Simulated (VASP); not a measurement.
# C (Fd-3m) in VASP: settings compared, part 2 of 3

VASP 6.6.1.

## Step 3: Relaxation of cell and atoms, LDA

This run uses another cell than the first one, of 5.67 Å³/atom.

The input, INCAR:

```
  PREC = Accurate
  ENCUT = 600
  EDIFF = 1E-7
  ISMEAR = -1
  SIGMA = 0.01
  LREAL = False
  LASPH = True
  NELM = 120
  ALGO = Normal
  ISIF = 3
  LWAVE = False
  LCHARG = False
  IBRION = 2
  NSW = 80
  EDIFFG = -0.01
  GGA_COMPAT = False
  NELMIN = 4
```

The input, KPOINTS:

```
Automatic mesh
0
Gamma
  13 13 13
```

The input, POSCAR:

```
C
1.0
    0.0000000000      1.7833950000      1.7833950000
    1.7833950000      0.0000000000      1.7833950000
    1.7833950000      1.7833950000      0.0000000000
C
2
Direct
    0.0000000000      0.0000000000      0.0000000000
    0.2500000000      0.2500000000      0.2500000000
```

Potentials or basis: VASP PAW LDA potentials, release 64 (C).

Launch:

```console
cat potpaw_LDA.64/C/POTCAR > POTCAR
mpirun -np 1 vasp_std > vasp.out
```

OUTCAR:

```text
PREC = Accurate
   ENCUT = 600
   EDIFF = 1E-7
   ISMEAR = -1
   LREAL = False
   LASPH = True
   NELM = 120
   ISIF = 3
   IBRION = 2
   NSW = 80
   EDIFFG = -0.01
   NELMIN = 4

 ion  position               nearest neighbor table
   1  0.000  0.000  0.000-   2 1.54   2 1.54   2 1.54   2 1.54
   2  0.250  0.250  0.250-   1 1.54   1 1.54   1 1.54   1 1.54

  LATTYP: Found a face centered cubic cell.
 ALAT       =     3.5667900000

  Lattice vectors:

 A1 = (   0.0000000000,   1.7833950000,   1.7833950000)
 A2 = (   1.7833950000,   0.0000000000,   1.7833950000)
 A3 = (   1.7833950000,   1.7833950000,   0.0000000000)

Analysis of symmetry for initial positions (statically):
=====================================================================
 Subroutine PRICEL returns:
 Original cell was already a primitive cell.

 Routine SETGRP: Setting up the symmetry group for a
 face centered cubic supercell.

 Subroutine GETGRP returns: Found 48 space group operations
 (whereof 24 operations were pure point group operations)
 out of a pool of 48 trial point group operations.

The static configuration has the point symmetry T_d .
 The point group associated with its full space group is O_h .

Analysis of symmetry for dynamics (positions and initial velocities):
=====================================================================
 Subroutine PRICEL returns:
 Original cell was already a primitive cell.

 Routine SETGRP: Setting up the symmetry group for a
 face centered cubic supercell.

 Subroutine GETGRP returns: Found 48 space group operations
 (whereof 24 operations were pure point group operations)
 out of a pool of 48 trial point group operations.

The dynamic configuration has the point symmetry T_d .
 The point group associated with its full space group is O_h .

 Subroutine INISYM returns: Found 48 space group operations
 (whereof 24 operations are pure point group operations),
 and found     1 'primitive' translations

----------------------------------------------------------------------------------------

                                     Primitive cell

  volume of cell :      11.3442

  direct lattice vectors                    reciprocal lattice vectors
     0.000000000  1.783395000  1.783395000    -0.280364137  0.280364137  0.280364137
     1.783395000  0.000000000  1.783395000     0.280364137 -0.280364137  0.280364137
     1.783395000  1.783395000  0.000000000     0.280364137  0.280364137 -0.280364137

  length of vectors
     2.522101396  2.522101396  2.522101396     0.485604930  0.485604930  0.485604930

  position of ions in fractional coordinates (direct lattice)
     0.000000000  0.000000000  0.000000000
     0.250000000  0.250000000  0.250000000

  ion indices of the primitive-cell ions
   primitive index   ion index
                 1           1
                 2           2

----------------------------------------------------------------------------------------

 KPOINTS: Automatic mesh

Automatic generation of k-mesh.
 Grid dimensions read from file:
 generate k-points for:   13   13   13

 Generating k-lattice:

  Cartesian coordinates                     Fractional coordinates (reciprocal lattice)
    -0.021566472  0.021566472  0.021566472     0.076923077  0.000000000  0.000000000
     0.021566472 -0.021566472  0.021566472     0.000000000  0.076923077  0.000000000
     0.021566472  0.021566472 -0.021566472     0.000000000  0.000000000  0.076923077

  Length of vectors
     0.037354225  0.037354225  0.037354225

  Shift w.r.t. Gamma in fractional coordinates (k-lattice)
     0.000000000  0.000000000  0.000000000

 Subroutine IBZKPT returns following result:
 ===========================================

 Found     84 irreducible k-points:

 Following reciprocal coordinates:
            Coordinates               Weight
  0.000000  0.000000  0.000000      1.000000
  0.076923  0.000000  0.000000      8.000000
  0.153846  0.000000  0.000000      8.000000
  0.230769  0.000000  0.000000      8.000000
  0.307692  0.000000  0.000000      8.000000
  0.384615  0.000000  0.000000      8.000000
[... 16 lines left out ...]
  0.384615  0.153846  0.000000     24.000000
  0.461538  0.153846  0.000000     24.000000
 [... further k-points ...]
   k-points           NKPTS =     84   k-points in BZ     NKDIM =     84   number of bands    NBANDS=      8
   number of dos      NEDOS =    301   number of ions     NIONS =      2
   total plane-waves  NPLWV =   8000
   dimension x,y,z NGX =    20 NGY =   20 NGZ =   20
   dimension x,y,z NGXF=    40 NGYF=   40 NGZF=   40
   ions per type =               2
   NGX,Y,Z   is equivalent  to a cutoff of  13.18, 13.18, 13.18 a.u.
   NGXF,Y,Z  is equivalent  to a cutoff of  26.37, 26.37, 26.37 a.u.
 SYSTEM =  unknown system
   PREC   = accura    normal or accurate (medium, high low for compatibility)
   ISTART =      0    job   : 0-new  1-cont  2-samecut
   ICHARG =      2    charge: 1-file 2-atom 10-const
   ISPIN  =      1    spin polarized calculation?
   LNONCOLLINEAR =      F non collinear calculations
   LSORBIT =      F    spin-orbit coupling
   LASPH  =      T    aspherical Exc in radial PAW
   ENCUT  =  600.0 eV  44.10 Ry    6.64 a.u.   5.04  5.04  5.04*2*pi/ulx,y,z
   NELM   =    120;   NELMIN=  4; NELMDL= -5     # of ELM steps
   EDIFF  = 0.1E-06   stopping-criterion for ELM
   LREAL  =      F    real-space projection
   EDIFFG = -.1E-01   stopping-criterion for IOM
   NSW    =     80    number of steps for IOM
   IBRION =      2    ionic relax: 0-MD 1-quasi-New 2-CG
   NFREE  =      1    steps in history (QN), initial steepest desc. (CG)
   ISIF   =      3    stress and relaxation
   ISYM   =      2    0-nonsym 1-usesym 2-fastsym
   POTIM  = 0.5000    time-step for ionic-motion
   TEBEG  =    0.0;   TEEND  =   0.0 temperature during run
   PSTRESS=    0.0 pullay stress
   NELECT =       8.0000    total number of electrons
   NUPDOWN=      -1.0000    fix difference up-down
   EMIN   =  10.00;   EMAX   =-10.00  energy-range for DOS
   EFERMI =   0.00;   METHOD = LEGACY
   ISMEAR =    -1;   SIGMA  =   0.01  broadening in eV -4-tet -1-fermi 0-gaus
   EFERMI_NEDOS =   21; number of points for ismear=-14 and -15
   IALGO  =     38    algorithm
   IMIX   =      4    mixing-type and parameters
     AMIX     =   0.40;   BMIX     =  1.00
     AMIX_MAG =   1.60;   BMIX_MAG =  1.00
  volume/ion in A,a.u.               =       5.67        38.28
  Fermi-wavevector in a.u.,A,eV,Ry     =   1.457183  2.753676 28.890351  2.123381
  Thomas-Fermi vector in A             =   2.574014
   LORBIT       =      0    0 simple, 1 ext, 2 COOP (PROOUT), +10 PAW based schemes
   GGA     = CA    functional components
   LHFCALC =     F    Hartree Fock is set to
   AEXX    =    0.0000 exact exchange contribution
   IVDW    =     0    specifies the selected vdW correction
   LEPSILON=     F    determine dielectric tensor
   LRPA    =     F    only Hartree local field effects (RPA)
 conjugate gradient relaxation of ions
 non-spin polarized calculation
  energy-cutoff  :      600.00
  volume of cell :       11.34
 maximum number of plane-waves:       388
   NGX =  9   NGY =  9   NGZ =  9

--------------------------------------- Ionic step        1  -------------------------------------------

 number of electron       7.9999999 magnetization

 Free energy of the ion-electron system (eV)
  ---------------------------------------------------
  ext. energy  EPLUGINS =         0.00000000
  ---------------------------------------------------
  free energy    TOTEN  =       -20.24149771 eV

  energy without entropy =      -20.24149771  energy(sigma->0) =      -20.24149771

 E-fermi :   9.9479     XC(G=0): -13.4994

 val. band max:        9.7213324377   @ k =   0.0000   0.0000   0.0000
 cond. band min:      13.8297115246   @ k =   0.3846   0.3846   0.0000
 fundamental gap:      4.1083790869
 Fermi energy:         9.9478610448

 k-point     1 :       0.0000    0.0000    0.0000
  band No.  band energies     occupation
      1     -11.5959      2.00000
      2       9.7213      2.00000
      3       9.7213      2.00000
      4       9.7213      2.00000
      5      15.2640      0.00000
      6      15.2640      0.00000
      7      15.2640      0.00000
      8      23.2762      0.00000
[... 322 lines left out ...]
  energy  without entropy=      -20.2325214239  energy(sigma->0) =      -20.23252142

--------------------------------------- Ionic step        3  -------------------------------------------

 number of electron       7.9999998 magnetization

 Free energy of the ion-electron system (eV)
  ---------------------------------------------------
  ext. energy  EPLUGINS =         0.00000000
  ---------------------------------------------------
  free energy    TOTEN  =       -20.25387535 eV

  energy without entropy =      -20.25387535  energy(sigma->0) =      -20.25387535

 E-fermi :  10.4385     XC(G=0): -13.6342

 val. band max:       10.1315856032   @ k =   0.0000   0.0000   0.0000
 cond. band min:      14.3063041174   @ k =   0.3846   0.3846   0.0000
 fundamental gap:      4.1747185142
 Fermi energy:        10.4384594994

 k-point     1 :       0.0000    0.0000    0.0000
  band No.  band energies     occupation
      1     -11.5591      2.00000
      2      10.1316      2.00000
      3      10.1316      2.00000
      4      10.1316      2.00000
      5      15.7526      0.00000
      6      15.7526      0.00000
      7      15.7526      0.00000
      8      24.3260      0.00000
[... 282 lines left out ...]
  FREE ENERGIE OF THE ION-ELECTRON SYSTEM (eV)
  ---------------------------------------------------
  free  energy   TOTEN  =       -20.2538753520 eV

  energy  without entropy=      -20.2538753520  energy(sigma->0) =      -20.25387535

 reached required accuracy - stopping structural energy minimisation
```

It took 8.6 s on 1 thread of Intel Xeon Platinum 8488C (Sapphire Rapids), shared host; peak memory 0.11 GiB.

What came out:

```
Free energy                           : -20.2539 eV
Relaxed volume                        : 5.52 Å³/atom
Relaxed cell                          : a = 2.499 Å, b = 2.499 Å, c = 2.499 Å, α = 60.00°, β = 60.00°, γ = 60.00°
Space group after relaxing (to 0.1 Å) : Fd-3m (No. 227)
Energy gained by relaxing             : 6.2 meV/atom
Ionic steps                           : 3
Pressure after relaxing               : -0.1 GPa
Band gap on the k mesh                : 4.17 eV (least direct gap 5.62 eV)
```

The path:
```
step  energy change (eV)  largest force (eV/Å)  pressure (GPa)  volume (Å³)
   1              0.0000                0.0000          -12.39        11.34
   2              0.0090                0.0000           17.97        10.64
   3             -0.0124                0.0000           -0.11        11.03
```

Final structure:
```xyz
2
Lattice="0.0000 1.7670 1.7670 1.7670 0.0000 1.7670 1.7670 1.7670 0.0000" Properties=species:S:1:pos:R:3 pbc="T T T"
C     0.0000    0.0000    0.0000
C     0.8835    0.8835    0.8835
```

Caveat: an odd mesh through Γ misses points on the zone boundary, where band edges can lie. LDA usually gives volumes a few per cent too small.

(Part 2 of 3 ends here.)
